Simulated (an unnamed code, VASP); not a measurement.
Sr: VASP beside the unnamed code

```
Sr
1.0
     3.92725    0.00000    0.00000
     0.00000    3.92725    0.00000
     0.00000    0.00000    3.92725
Sr
1
Direct
  0.00000 0.00000 0.00000
```

Change from the starting cell: volume scaled by 1.06.

Alike in both runs: task single point; functional PBE; k mesh 13 × 13 × 13; occupations fermi-dirac, width 0.05 eV; no spin polarisation.

```csv
,VASP,unnamed code
version,VASP 6.6.1,unnamed code
potentials or method,"VASP PAW PBE potentials, release 64 (Sr_sv), cutoff 520 eV","all-electron LAPW, scalar-relativistic"
```

```csv
,VASP,unnamed code,unnamed code less VASP
pressure (GPa),-0.4,-0.4,0.00
```

The unnamed code ran all-electron here, and VASP with PAW potentials.

How long it took:

|  | VASP | unnamed code |
| --- | --- | --- |
| wall time | not given | 4.8 s |
| run on | 1 core | 1 thread |
| processor | AMD EPYC 7R13 (Zen 3) | Arm Neoverse V1 |
| launch command | `mpirun -np 1 vasp_std > vasp.out` | `dft run input.yaml --threads 1 --pin off --max-ram 2048MiB --backend cpu --events-out ev --progress --plain --runs-dir out` |

Each run was timed once on a host shared with other jobs, which can slow it. A time includes anything else that the run computed. The unnamed code was a development build.
